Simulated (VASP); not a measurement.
Write the native input for VASP 6.6.1 that does the following.

* Task: single point
* Functional: PBE
* Potentials or basis: VASP PAW PBE potentials, release 64 (Si, O)
* Cutoff: 520 eV
* k mesh: 6 × 6 × 8
* Occupations: gaussian, width 0.02 eV
* Spin: no spin polarisation
* Dipole correction: no
* Further INCAR settings: ALGO = Normal; EDIFF = 1e-06; NBANDS = 25

The structure of SiO2 lies in POSCAR:

```
SiO2
1.0
    4.1773000000     -0.0696216667     -0.0696216667
   -0.0696216667      4.1773000000     -0.0696216667
   -0.0444200000     -0.0444200000      2.6652000000
Si O
2 4
Direct
    0.0000000000      0.0000000000      0.0000000000
    0.5000000000      0.5000000000      0.5000000000
    0.3059000000      0.3059000000      0.0000000000
    0.1941000000      0.8059000000      0.5000000000
    0.6941000000      0.6941000000      0.0000000000
    0.8059000000      0.1941000000      0.5000000000
```

The input as run:

INCAR

```
PREC = Accurate
ENCUT = 520
EDIFF = 1E-6
ISMEAR = 0
SIGMA = 0.02
LREAL = False
LASPH = True
NELM = 100
ALGO = Normal
ISIF = 2
LWAVE = False
LCHARG = False
GGA = PE
NBANDS = 25
```

KPOINTS

```
Automatic mesh
0
Gamma
  6 6 8
```

Potentials or basis: VASP PAW PBE potentials, release 64 (Si, O).

Run with:

```console
$ cat potpaw_PBE.64/Si/POTCAR potpaw_PBE.64/O/POTCAR > POTCAR
$ mpirun -np 1 vasp_std > vasp.out
```

It gave:

```yaml
Pressure: 12.7 GPa
Largest_force: 0.377 eV/Å
Band_gap_on_the_k_mesh: 5.54 eV
```

Caveat: the cell stands under pressure.

Run time: 36 s on 1 thread of AMD EPYC 9R45 96-Core Processor (Zen 5), with other jobs on the host, peak memory 0.17 GiB.
